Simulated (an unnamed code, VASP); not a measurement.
## NaIr2 in VASP and in the unnamed code

```
Na Ir
1.0
     3.50732    0.00000    0.00000
     0.00000    3.50732    0.00000
     0.00000    0.00000   10.57204
Na Ir
2 4
Direct
  0.00000 0.00000 0.00000
  0.50000 0.50000 0.50000
  0.00000 0.50000 0.26133
  0.00000 0.50000 0.76133
  0.50000 0.00000 0.23867
  0.50000 0.00000 0.73867
```

Alike in both runs: functional PBE; k mesh 4 × 4 × 4; occupations gaussian, width 0.1 eV; no spin polarisation.

The unnamed code relaxed the structure, and its values are those at the end. VASP's run is a single point on that final structure, the one shown.

|  | VASP | unnamed code |
| --- | --- | --- |
| version | VASP 6.6.1 | unnamed code |
| potentials or method | VASP PAW PBE potentials, release 64 (Na_pv, Ir) | scalar-relativistic, plane waves, PAW |
| plane-wave cutoff (eV) | 520 | 420 |
| valence electrons in the cell | 50 | 86 |

VASP gave:

| Property | Result |
| --- | --- |
| gap on the k mesh at the Fermi level (eV) | none |
| pressure (GPa) | -0.1 |
| rms of the force components (eV/Å) | 0.022 |

Task: Estimate the unnamed code's values.

Result: gap on the k mesh at the Fermi level (eV): none; pressure (GPa): -0.1; rms of the force components (eV/Å): 0.001.

A gap of «none» marks a metal or a gap that the smearing closes. VASP's potentials hold 50 valence electrons a cell and the unnamed code's 86, so a difference there can come from the potentials and not from the codes.

The k mesh is coarse, so the values compare programs but aren't converged. Spin-orbit coupling is off throughout.

Cost of the runs:

- unnamed code: 106 s of wall time on 1 thread of an Intel Xeon 6975P-C (Granite Rapids), started by `dft run input.yaml --threads 1 --pin off --max-ram 2560MiB --backend cpu --events-out ev --progress --plain --runs-dir out`.

Each time is that of a single run on a shared host, so it is rough. The unnamed code's time covers its whole relaxation, of 33 steps. The unnamed code was a development build. These times show the scale of the cost.
